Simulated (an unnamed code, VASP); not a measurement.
One calculation of Na3ScAg, two programs

Contents of INCAR:

```
PREC = Accurate
ENCUT = 600
EDIFF = 1E-6
ISMEAR = 0
SIGMA = 0.1
LREAL = F
LASPH = T
NELM = 60
ALGO = Normal
ISIF = 3
LWAVE = F
LCHARG = F
GGA = PE
IBRION = 2
NSW = 90
EDIFFG = -0.04
```

KPOINTS

```
Automatic mesh
0
Gamma
  4 4 4
```

POSCAR

```
Na3ScAg
1.0
    4.4050124800      0.0000000000      0.0000000000
    0.0000000000      4.4050124800      0.0000000000
    0.0000000000      0.0000000000      4.4050124800
Na Sc Ag
3 1 1
Direct
    0.0000000000      0.5000000000      0.5000000000
    0.5000000000      0.0000000000      0.5000000000
    0.5000000000      0.5000000000      0.0000000000
    0.0000000000      0.0000000000      0.0000000000
    0.5000000000      0.5000000000      0.5000000000
```

Input for the unnamed code:

```yaml
crystal:
  lattice:
    - [4.40501248, 0.0, 0.0]
    - [0.0, 4.40501248, 0.0]
    - [0.0, 0.0, 4.40501248]
  atoms:
    - { symbol: Na, position: [0.0, 0.5, 0.5] }
    - { symbol: Na, position: [0.5, 0.0, 0.5] }
    - { symbol: Na, position: [0.5, 0.5, 0.0] }
    - { symbol: Sc, position: [0.0, 0.0, 0.0] }
    - { symbol: Ag, position: [0.5, 0.5, 0.5] }
basis:
  ecutwfc: 420
kpoints:
  mp_grid: { grid: [4, 4, 4] }
hamiltonian:
  xc: pbe
scf:
  occupations: { method: gaussian, width: 0.1 }
  lower_state_search: "off"
output:
  forces: true
  stress: true
  eigenvalues: true
relax:
  adjacent_minimum: "off"
  f_tol: 0.04
  max_steps: 70
  cell: { stress_tol: 0.4 }
```

Change from the starting cell: species swapped into the KMgH3 type (Pm-3m, No. 221).

Alike in both runs: task relaxation of cell and atoms; functional PBE; k mesh 4 × 4 × 4; occupations gaussian, width 0.1 eV; no spin polarisation.

```csv
,VASP,unnamed code
version,VASP 6.6.1,unnamed code
potentials or method,"VASP PAW PBE potentials, release 64 (Na_pv, Sc_sv, Ag)","scalar-relativistic, plane waves, PAW"
plane-wave cutoff (eV),600,420
valence electrons in the cell,43,57
```

The unnamed code gave:

| Item | Value |
| --- | --- |
| gap on the k mesh at the Fermi level, each at its own relaxed structure (eV) | none |
| relaxed volume (Å³/atom) | 32.60 |
| relaxed length of the cell vector where the two differ most in proportion (Å) | 5.463 |

Question: Estimate VASP's values.

Answer: gap on the k mesh at the Fermi level, each at its own relaxed structure (eV): none; relaxed volume (Å³/atom): 32.89; relaxed length of the cell vector where the two differ most in proportion (Å): 5.479.

A gap of «none» marks a metal or a gap that the smearing closes. VASP's potentials hold 43 valence electrons a cell and the unnamed code's 57, so a difference there can come from the potentials and not from the codes.

Noted on VASP's run: the volume moved by over 15 %.

Cost of the runs:

- unnamed code: 29 s of wall time on 1 thread of an Intel Xeon Platinum 8259CL (Skylake/Cascade Lake), started by `dft run input.yaml --threads 1 --pin off --max-ram 2048MiB --backend cpu --events-out ev --progress --plain --runs-dir out`.

Each run was timed once on a host shared with other jobs, which can slow it. The unnamed code's time covers its whole relaxation, of 9 steps. The unnamed code was a development build.
